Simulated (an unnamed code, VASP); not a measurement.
# One calculation of SiO2, two programs

Contents of INCAR:

```
PREC = Accurate
ENCUT = 520
EDIFF = 1E-6
ISMEAR = 0
SIGMA = 0.05
LREAL = False
LASPH = True
NELM = 80
ALGO = Normal
ISIF = 2
LWAVE = False
LCHARG = False
NBANDS = 25
```

The input KPOINTS:

```
regular mesh
0
Gamma
  6 6 8
```

Contents of POSCAR:

```
SiO2
1.0
    4.2050000000      0.0000000000      0.0000000000
    0.0000000000      4.2050000000      0.0000000000
    0.0000000000      0.0000000000      2.5974000000
Si O
2 4
Direct
    0.5000000000      0.5000000000      0.5000000000
    0.0000000000      0.0000000000      0.0000000000
    0.6944252994      0.6944252994      0.0000000000
    0.1944252994      0.8055747006      0.5000000000
    0.3055747006      0.3055747006      0.0000000000
    0.8055747006      0.1944252994      0.5000000000
```

Input for the unnamed code:

```yaml
crystal:
  lattice:
    - [4.205, 0.0, 0.0]
    - [0.0, 4.205, 0.0]
    - [0.0, 0.0, 2.5974]
  atoms:
    - { symbol: Si, position: [0.5, 0.5, 0.5] }
    - { symbol: Si, position: [0.0, 0.0, 0.0] }
    - { symbol: O, position: [0.6944252994, 0.6944252994, 0.0] }
    - { symbol: O, position: [0.1944252994, 0.8055747006, 0.5] }
    - { symbol: O, position: [0.3055747006, 0.3055747006, 0.0] }
    - { symbol: O, position: [0.8055747006, 0.1944252994, 0.5] }
basis:
  ecutwfc: 520.0
kpoints:
  mp_grid: { grid: [6, 6, 8] }
hamiltonian:
  xc: lda
  pseudopotentials: { kind: paw, paw: { folder: soft_1 } }
scf:
  occupations: { method: gaussian, width: 0.05 }
output:
  forces: true
  stress: true
  eigenvalues: true
```

Alike in both runs: task single point; functional LDA; k mesh 6 × 6 × 8; occupations gaussian, width 0.05 eV; no spin polarisation.

```csv
,VASP,unnamed code
version,VASP 6.6.1,unnamed code
potentials or method,"VASP PAW LDA potentials, release 64 (Si, O), cutoff 520 eV","scalar-relativistic, plane waves, PAW"
valence electrons in the cell,32,32
```

The unnamed code gave:

```
gap on the k mesh at the Fermi level (eV)                     : 5.94
least direct gap on the mesh (eV)                             : 5.94
pressure (GPa)                                                : 2.1
traceless stress, the component that is largest in VASP (GPa) : 12.22
rms of the force components (eV/Å)                            : 0.096
```

Question: Estimate VASP's values.

Answer: gap on the k mesh at the Fermi level (eV): 5.94; least direct gap on the mesh (eV): 5.94; pressure (GPa): 3.2; traceless stress, the component that is largest in VASP (GPa): 13.03; rms of the force components (eV/Å): 0.073.

LDA's correlation is that of Perdew and Zunger in VASP and of Perdew and Wang (1992) in the unnamed code. Atom by atom the forces differ by 0.023 eV/Å (rms over components).

Run times:

- unnamed code: 3.8 s of wall time on 2 threads of an Arm Neoverse N1, started by `dft run input.yaml --threads 2 --pin off --max-ram 4096MiB --backend cpu --events-out ev --progress --plain --runs-dir out`.

Each time is that of a single run on a shared host, so it is rough. A run may also have computed things that aren't shown. The unnamed code was a development build.
